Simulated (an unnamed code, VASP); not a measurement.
**Mo in VASP and in the unnamed code**

```
CELL_PARAMETERS angstrom
-1.55656 1.55656 1.55656
1.55656 -1.55656 1.55656
1.55656 1.55656 -1.55656
ATOMIC_POSITIONS crystal
Mo 0.00000 0.00000 0.00000
```

Alike in both runs: task single point; functional LDA; k mesh 14 × 14 × 14; occupations methfessel-paxton of order 1, width 0.3 eV; no spin polarisation.

```csv
,VASP,unnamed code
version,VASP 6.6.1,unnamed code
potentials or method,"VASP PAW LDA potentials, release 64 (Mo_sv), cutoff 520 eV","plane waves (420 eV) with PAW, scalar-relativistic"
valence electrons in the cell,14,14
```

```tsv
	VASP	unnamed code	unnamed code less VASP
pressure (GPa)	1.3	0.1	-1.20
```

LDA's correlation is that of Perdew and Zunger in VASP and of Perdew and Wang (1992) in the unnamed code.

Time and hardware:

|  | VASP | unnamed code |
| --- | --- | --- |
| wall time | not given | 0.72 s |
| run on | 1 core | 2 threads |
| processor | Intel Xeon Platinum 8259CL (Skylake/Cascade Lake) | Arm Neoverse V1 |
| launch command | `mpirun -np 1 vasp_std > vasp.out` | `dft run input.yaml --threads 2 --pin off --max-ram 5120MiB --backend cpu --events-out ev --progress --plain --runs-dir out` |

Each time is that of a single run on a shared host, so it is rough. A time includes anything else that the run computed. The unnamed code was a development build.
